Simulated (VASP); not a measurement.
Write the native input for VASP 6.6.1 that does the following.

```yaml
Task: single point
Functional: r2SCAN
Potentials_or_basis: VASP PAW PBE potentials, release 64 (Co, O)
Cutoff: 660 eV
k_mesh: 8 × 8 × 8
Occupations: gaussian, width 0.05 eV
Spin: collinear spin, ferromagnetic start
Starting_moments: "[2.93, 0.15] μB"
Hubbard_terms: Co d U = 4.0 eV
Dipole_correction: no
Further_INCAR_settings: ALGO = Normal; EDIFF = 1e-06; NBANDS = 18
```

The system is CoO.

```
Co O
1.0
     0.00000    2.13150    2.13150
     2.13150    0.00000    2.13150
     2.13150    2.13150    0.00000
Co O
1 1
Direct
  0.00000 0.00000 0.00000
  0.50000 0.50000 0.50000
```

The input as run:

POSCAR

```
CoO
1.0
    0.0000000000      2.1315016600      2.1315016600
    2.1315016600      0.0000000000      2.1315016600
    2.1315016600      2.1315016600      0.0000000000
Co O
1 1
Direct
    0.0000000000      0.0000000000      0.0000000000
    0.5000000000      0.5000000000      0.5000000000
```

INCAR.step1

```
PREC = Accurate
ENCUT = 660
ISMEAR = 0
SIGMA = 0.05
LREAL = False
LASPH = True
NELM = 200
ISPIN = 2
MAGMOM = 2.93 0.15
LMAXMIX = 4
LDAU = True
LDAUTYPE = 2
LDAUL = 2 -1
LDAUU = 4 0
LDAUJ = 0 0
NBANDS = 18
GGA = PE
ALGO = Normal
EDIFF = 1E-5
LWAVE = True
LCHARG = False
GGA_COMPAT = False
```

INCAR.step2

```
PREC = Accurate
ENCUT = 660
EDIFF = 1E-6
ISMEAR = 0
SIGMA = 0.05
LREAL = False
LASPH = True
NELM = 200
ALGO = Normal
ISIF = 2
LWAVE = False
LCHARG = False
ISPIN = 2
MAGMOM = 2.93 0.15
LORBIT = 11
LMAXMIX = 4
LDAU = True
LDAUTYPE = 2
LDAUL = 2 -1
LDAUU = 4 0
LDAUJ = 0 0
LDAUPRINT = 1
METAGGA = R2SCAN
LMIXTAU = True
NBANDS = 18
ISTART = 1
GGA_COMPAT = False
```

KPOINTS

```
Automatic mesh
0
Gamma
  8 8 8
```

Potentials or basis: VASP PAW PBE potentials, release 64 (Co, O).

Command:

```sh
$ cat potpaw_PBE.64/Co/POTCAR potpaw_PBE.64/O/POTCAR > POTCAR
$ cp INCAR.step1 INCAR
$ mpirun -np 1 vasp_std > vasp.out
$ cp INCAR.step2 INCAR
$ mpirun -np 1 vasp_std > vasp.out
```

It gave:

```json
{"Pressure": "-8.0 GPa", "Band gap on the k mesh": "zero (filled and empty bands overlap)", "Net moment": "3.00 μB per cell", "Site moments": "Co +2.80; O +0.22 μB", "Valence electrons inside the program's atomic spheres": "Co 7.79; O 5.04"}
```

Caveat: the cell stands under tension; the PAW data sets were made with another functional, which shifts forces and pressure a little; a cell with one magnetic atom can't hold antiferromagnetic order, which such compounds often take.

Wall time 110 s on 1 thread of Intel Xeon 8481C, on a shared host, peak memory 0.2 GiB.
